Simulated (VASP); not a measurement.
# TiO2 (P4_2/mnm) in VASP: notebook

TiO2 is run at these levels: LDA; tasks: single point.

Program: VASP 6.6.1. These are calculated values, not measurements. Logs are shortened: lines on timing, memory, paths and dates and some standing lists are left out, and cuts for length are marked.

### Step 1. The cell of the first run

It takes space group P4_2/mnm (No. 136, tetragonal). The conventional cell has a = 4.592 Å, b = 4.592 Å, c = 3.322 Å, α = 90.00°, β = 90.00°, γ = 90.00°. Within 2.6 Å of Ti (site symmetry mmm) lie 6 O at 1.97 to 2.09 Å. Within 2.6 Å of O (site symmetry m2m) lie 3 Ti at 1.97 to 2.09 Å and 1 O at 2.55 Å.

### Step 2. Single point, LDA (11.67 Å³/atom)

INCAR reads:

```
SYSTEM = TiO2
  PREC = Accurate
  ENCUT = 520
  EDIFF = 1E-6
  ISMEAR = 0
  SIGMA = 0.05
  LREAL = .False.
  LASPH = .True.
  NELM = 60
  ALGO = Normal
  ISIF = 2
  LWAVE = .False.
  LCHARG = .False.
  GGA = CA
  NBANDS = 33
```

KPOINTS reads:

```
regular mesh
0
Gamma
  8 8 10
  0 0 0
```

POSCAR reads:

```
TiO2
1.0
    4.5916107798      0.0000000000      0.0000000000
    0.0000000000      4.5916107798      0.0000000000
    0.0000000000      0.0000000000      3.3220303992
Ti O
2 4
Direct
    0.0000000000      0.0000000000      0.0000000000
    0.5000000000      0.5000000000      0.5000000000
    0.3039457556      0.3039457556      0.0000000000
    0.1960542444      0.8039457556      0.5000000000
    0.6960542444      0.6960542444      0.0000000000
    0.8039457556      0.1960542444      0.5000000000
```

Potentials or basis: VASP PAW LDA potentials, release 64 (Ti_sv, O).

Started as:

```sh
cat potpaw_LDA.64/Ti_sv/POTCAR potpaw_LDA.64/O/POTCAR > POTCAR
mpirun -np 1 vasp_std > vasp.out
```

OUTCAR:

```text
SYSTEM = TiO2
   PREC = Accurate
   ENCUT = 520
   EDIFF = 1E-6
   ISMEAR = 0
   LREAL = .False.
   LASPH = .True.
   NELM = 60
   ISIF = 2
   GGA = CA

 ion  position               nearest neighbor table
   1  0.000  0.000  0.000-   3 1.97   5 1.97   4 2.09   6 2.09   4 2.09   6 2.09
   2  0.500  0.500  0.500-   4 1.97   6 1.97   5 2.09   3 2.09   3 2.09   5 2.09
   3  0.304  0.304  0.000-   1 1.97   2 2.09   2 2.09
   4  0.196  0.804  0.500-   2 1.97   1 2.09   1 2.09
   5  0.696  0.696  0.000-   1 1.97   2 2.09   2 2.09
   6  0.804  0.196  0.500-   2 1.97   1 2.09   1 2.09

  LATTYP: Found a simple tetragonal cell.
 ALAT       =     4.5916107798
 C/A-ratio  =     0.7235000000

  Lattice vectors:

 A1 = (   4.5916107798,   0.0000000000,   0.0000000000)
 A2 = (   0.0000000000,   4.5916107798,   0.0000000000)
 A3 = (   0.0000000000,   0.0000000000,   3.3220303992)

Analysis of symmetry for initial positions (statically):
=====================================================================
 Subroutine PRICEL returns:
 Original cell was already a primitive cell.

 Routine SETGRP: Setting up the symmetry group for a
 simple tetragonal supercell.

 Subroutine GETGRP returns: Found 16 space group operations
 (whereof  8 operations were pure point group operations)
 out of a pool of 16 trial point group operations.

The static configuration has the point symmetry D_2h.
 The point group associated with its full space group is D_4h.

Analysis of symmetry for dynamics (positions and initial velocities):
=====================================================================
 Subroutine PRICEL returns:
 Original cell was already a primitive cell.

 Routine SETGRP: Setting up the symmetry group for a
 simple tetragonal supercell.

 Subroutine GETGRP returns: Found 16 space group operations
 (whereof  8 operations were pure point group operations)
 out of a pool of 16 trial point group operations.

The dynamic configuration has the point symmetry D_2h.
 The point group associated with its full space group is D_4h.

 Subroutine INISYM returns: Found 16 space group operations
 (whereof  8 operations are pure point group operations),
 and found     1 'primitive' translations

----------------------------------------------------------------------------------------

                                     Primitive cell

  volume of cell :      70.0380

  direct lattice vectors                    reciprocal lattice vectors
     4.591610780  0.000000000  0.000000000     0.217788495  0.000000000  0.000000000
     0.000000000  4.591610780  0.000000000     0.000000000  0.217788495  0.000000000
     0.000000000  0.000000000  3.322030399     0.000000000  0.000000000  0.301020725

  length of vectors
     4.591610780  4.591610780  3.322030399     0.217788495  0.217788495  0.301020725

  position of ions in fractional coordinates (direct lattice)
     0.000000000  0.000000000  0.000000000
     0.500000000  0.500000000  0.500000000
     0.303945756  0.303945756  0.000000000
     0.196054244  0.803945756  0.500000000
     0.696054244  0.696054244  0.000000000
     0.803945756  0.196054244  0.500000000

  ion indices of the primitive-cell ions
   primitive index   ion index
                 1           1
                 2           2
                 3           3
                 4           4
                 5           5
                 6           6

----------------------------------------------------------------------------------------

 KPOINTS: regular mesh

Automatic generation of k-mesh.
 Grid dimensions read from file:
 generate k-points for:    8    8   10

 Generating k-lattice:

  Cartesian coordinates                     Fractional coordinates (reciprocal lattice)
     0.027223562  0.000000000  0.000000000     0.125000000  0.000000000  0.000000000
     0.000000000  0.027223562  0.000000000     0.000000000  0.125000000  0.000000000
     0.000000000  0.000000000  0.030102073     0.000000000  0.000000000  0.100000000

  Length of vectors
     0.027223562  0.027223562  0.030102073

  Shift w.r.t. Gamma in fractional coordinates (k-lattice)
     0.000000000  0.000000000  0.000000000

 Subroutine IBZKPT returns following result:
 ===========================================

 Found     90 irreducible k-points:

 Following reciprocal coordinates:
            Coordinates               Weight
  0.000000  0.000000  0.000000      1.000000
  0.125000  0.000000  0.000000      4.000000
  0.250000  0.000000  0.000000      4.000000
  0.375000  0.000000  0.000000      4.000000
  0.500000  0.000000  0.000000      2.000000
  0.125000  0.125000  0.000000      4.000000
[... 16 lines left out ...]
  0.375000  0.125000  0.100000     16.000000
  0.500000  0.125000  0.100000      8.000000
 [... further k-points ...]
   k-points           NKPTS =     90   k-points in BZ     NKDIM =     90   number of bands    NBANDS=     33
   number of dos      NEDOS =    301   number of ions     NIONS =      6
   total plane-waves  NPLWV =  36288
   dimension x,y,z NGX =    36 NGY =   36 NGZ =   28
   dimension x,y,z NGXF=    72 NGYF=   72 NGZF=   56
   ions per type =               2   4
   NGX,Y,Z   is equivalent  to a cutoff of  13.03, 13.03, 14.01 a.u.
   NGXF,Y,Z  is equivalent  to a cutoff of  26.07, 26.07, 28.02 a.u.
 SYSTEM =  TiO2
   PREC   = accura    normal or accurate (medium, high low for compatibility)
   ISTART =      0    job   : 0-new  1-cont  2-samecut
   ICHARG =      2    charge: 1-file 2-atom 10-const
   ISPIN  =      1    spin polarized calculation?
   LNONCOLLINEAR =      F non collinear calculations
   LSORBIT =      F    spin-orbit coupling
   LASPH  =      T    aspherical Exc in radial PAW
   ENCUT  =  520.0 eV  38.22 Ry    6.18 a.u.   8.54  8.54  6.18*2*pi/ulx,y,z
   NELM   =     60;   NELMIN=  2; NELMDL= -5     # of ELM steps
   EDIFF  = 0.1E-05   stopping-criterion for ELM
   LREAL  =      F    real-space projection
   EDIFFG = 0.1E-04   stopping-criterion for IOM
   NSW    =      0    number of steps for IOM
   IBRION =     -1    ionic relax: 0-MD 1-quasi-New 2-CG
   NFREE  =      0    steps in history (QN), initial steepest desc. (CG)
   ISIF   =      2    stress and relaxation
   ISYM   =      2    0-nonsym 1-usesym 2-fastsym
   POTIM  = 0.5000    time-step for ionic-motion
   TEBEG  =    0.0;   TEEND  =   0.0 temperature during run
   PSTRESS=    0.0 pullay stress
   NELECT =      48.0000    total number of electrons
   NUPDOWN=      -1.0000    fix difference up-down
   EMIN   =  10.00;   EMAX   =-10.00  energy-range for DOS
   EFERMI =   0.00;   METHOD = LEGACY
   ISMEAR =     0;   SIGMA  =   0.05  broadening in eV -4-tet -1-fermi 0-gaus
   EFERMI_NEDOS =   21; number of points for ismear=-14 and -15
   IALGO  =     38    algorithm
   IMIX   =      4    mixing-type and parameters
     AMIX     =   0.40;   BMIX     =  1.00
     AMIX_MAG =   1.60;   BMIX_MAG =  1.00
  volume/ion in A,a.u.               =      11.67        78.77
  Fermi-wavevector in a.u.,A,eV,Ry     =   1.443369  2.727572 28.345203  2.083314
  Thomas-Fermi vector in A             =   2.561784
   LORBIT       =      0    0 simple, 1 ext, 2 COOP (PROOUT), +10 PAW based schemes
   GGA     = CA    functional components
   LHFCALC =     F    Hartree Fock is set to
   AEXX    =    0.0000 exact exchange contribution
   IVDW    =     0    specifies the selected vdW correction
   LEPSILON=     F    determine dielectric tensor
   LRPA    =     F    only Hartree local field effects (RPA)
 non-spin polarized calculation
 Gauss-broadening in eV      SIGMA  =   0.05
  energy-cutoff  :      520.00
  volume of cell :       70.04
 maximum number of plane-waves:      1909
 NGX is ok and might be reduce to    36

 number of electron      48.0000028 magnetization

 Free energy of the ion-electron system (eV)
  ---------------------------------------------------
  ext. energy  EPLUGINS =         0.00000000
  ---------------------------------------------------
  free energy    TOTEN  =       -57.27015062 eV

  energy without entropy =      -57.27015062  energy(sigma->0) =      -57.27015062

 E-fermi :   3.7067     XC(G=0): -11.4308

 val. band max:        3.5139520943   @ k =   0.0000   0.0000   0.0000
 cond. band min:       5.0063742872   @ k =   0.0000   0.0000   0.0000
 fundamental gap:      1.4924221929
 Fermi energy:         3.7067020346

 k-point     1 :       0.0000    0.0000    0.0000
  band No.  band energies     occupation
      1     -53.1627      2.00000
      2     -53.1506      2.00000
      3     -29.7816      2.00000
      4     -29.7816      2.00000
      5     -29.7029      2.00000
      6     -29.6724      2.00000
[... 25 lines left out ...]
     32       8.7943      0.00000
     33       8.7943      0.00000

 k-point     2 :       0.1250    0.0000    0.0000
  band No.  band energies     occupation
      1     -53.1622      2.00000
      2     -53.1511      2.00000
      3     -29.7791      2.00000
      4     -29.7788      2.00000
      5     -29.7017      2.00000
      6     -29.6735      2.00000
[... 25 lines left out ...]
     32       8.7311      0.00000
     33       8.7496      0.00000

 k-point     3 :       0.2500    0.0000    0.0000
  band No.  band energies     occupation
      1     -53.1609      2.00000
      2     -53.1524      2.00000
      3     -29.7723      2.00000
      4     -29.7713      2.00000
      5     -29.6984      2.00000
      6     -29.6768      2.00000
[... 25 lines left out ...]
     32       8.5761      0.00000
     33       8.6294      0.00000

 k-point     4 :       0.3750    0.0000    0.0000
  band No.  band energies     occupation
      1     -53.1589      2.00000
      2     -53.1543      2.00000
      3     -29.7639      2.00000
      4     -29.7628      2.00000
      5     -29.6934      2.00000
      6     -29.6817      2.00000
[... 673 lines left out ...]
     32       8.2486      0.00000
     33       8.5849      0.00000

 k-point    23 :       0.3750    0.1250    0.1000
  band No.  band energies     occupation
      1     -53.1577      2.00000
      2     -53.1536      2.00000
      3     -29.7706      2.00000
      4     -29.7570      2.00000
      5     -29.7106      2.00000
      6     -29.7011      2.00000
[... 25 lines left out ...]
     32       8.3199      0.00000
     33       8.4953      0.00000

 k-point    24 :       0.5000    0.1250    0.1000
  band No.  band energies     occupation
      1     -53.1557      2.00000
      2     -53.1557      2.00000
      3     -29.7622      2.00000
      4     -29.7622      2.00000
      5     -29.7061      2.00000
      6     -29.7061      2.00000
[... 25 lines left out ...]
     32       8.2442      0.00000
     33       8.8902      0.00000

 [... further k-points ...]

------------------------ aborting loop because EDIFF is reached ----------------------------------------

  FORCE on cell =-STRESS in cart. coord.  units (eV):
  Direction    XX          YY          ZZ          XY          YZ          ZX
  --------------------------------------------------------------------------------------
  -------------------------------------------------------------------------------------
  Total       -9.0373070     -9.0373070    -20.2531782     -0.0000000      0.0000000      0.0000000
  in kB     -206.7358911   -206.7358911   -463.3082463     -0.0000000      0.0000000      0.0000000
  external PRESSURE =    -292.2600095 kB  Pullay stress =       0.0000000 kB

 VOLUME and BASIS-vectors are now :
 -----------------------------------------------------------------------------
  energy-cutoff  :      520.00
  volume of cell :       70.04
      direct lattice vectors                 reciprocal lattice vectors
     4.591610780  0.000000000  0.000000000     0.217788495  0.000000000  0.000000000
     0.000000000  4.591610780  0.000000000     0.000000000  0.217788495  0.000000000
     0.000000000  0.000000000  3.322030399     0.000000000  0.000000000  0.301020725

 POSITION                                       TOTAL-FORCE (eV/Angst)
 -----------------------------------------------------------------------------------
      0.00000      0.00000      0.00000         0.000000      0.000000      0.000000
      2.29581      2.29581      1.66102         0.000000      0.000000      0.000000
      1.39560      1.39560      0.00000         0.032485      0.032485     -0.000000
      0.90020      3.69141      1.66102        -0.032485      0.032485     -0.000000
      3.19601      3.19601      0.00000        -0.032485     -0.032485      0.000000
      3.69141      0.90020      1.66102         0.032485     -0.032485      0.000000
 -----------------------------------------------------------------------------------
    total drift:                                0.000000      0.000000      0.000000

  FREE ENERGIE OF THE ION-ELECTRON SYSTEM (eV)
  ---------------------------------------------------
  free  energy   TOTEN  =       -57.2701506183 eV

  energy  without entropy=      -57.2701506183  energy(sigma->0) =      -57.27015062
```

Run time: 2.5 min. Hardware: 1 thread of Intel Xeon 6975P-C (Granite Rapids), shared host; peak memory 0.28 GiB.

What came out:

```yaml
Free_energy: -57.2702 eV
Pressure: -29.2 GPa
Largest_force: 0.046 eV/Å
Band_gap_on_the_k_mesh: 1.49 eV
```

Forces in eV/Å, atoms in the order of the input:
```
Ti   0.000  0.000  0.000
Ti   0.000  0.000  0.000
O    0.032  0.032  0.000
O   -0.032  0.032  0.000
O   -0.032 -0.032  0.000
O    0.032 -0.032  0.000
```

Stress tensor (GPa, compression positive):
```
-20.67   0.00   0.00
  0.00 -20.67   0.00
  0.00   0.00 -46.33
```

Caveat: the stress differs along the axes, from -46 to -21 GPa. As with any semilocal functional, this LDA gap is likely too small.

(Continued in part 2 of 2.)
